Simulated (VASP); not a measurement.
A run of VASP 6.6.1:

Contents of INCAR:

```
ALGO = Normal
EDIFF = 1E-7
EDIFFG = -0.04
ENCUT = 600
GGA = PS
IBRION = 2
ISIF = 4
ISMEAR = 0
LASPH = True
LCHARG = False
LREAL = False
LWAVE = False
NELM = 100
NSW = 60
PREC = Accurate
SIGMA = 0.05
```

Contents of KPOINTS:

```
k-points
0
Gamma
  4 4 2
```

POSCAR

```
AcSb
1.0
    5.8150411530      0.0000000000      0.0000000000
   -2.9075205765      5.0359733626      0.0000000000
    0.0000000000      0.0000000000      6.7840583571
Ac Sb
2 2
Direct
    0.6666666667      0.3333333333      0.0626386127
    0.3333333333      0.6666666667      0.5626386127
    0.6666666667      0.3333333333      0.5625613873
    0.3333333333      0.6666666667      0.0625613873
```

Potentials or basis: VASP PAW PBE potentials, release 64 (Ac, Sb).

Command:

```sh
$ cat potpaw_PBE.64/Ac/POTCAR potpaw_PBE.64/Sb/POTCAR > POTCAR
$ mpirun -np 1 vasp_std > vasp.out
```

Hardware: 1 thread of Intel(R) Xeon(R) 6975P-C (Granite Rapids) (shared host).

Question: Estimate the wall time of this run.

Answer: Wall time 60 s on 1 thread of Intel(R) Xeon(R) 6975P-C (Granite Rapids), with other jobs on the host, peak memory 0.37 GiB. Counts: scf iterations 25, k points 8, ion steps 2.
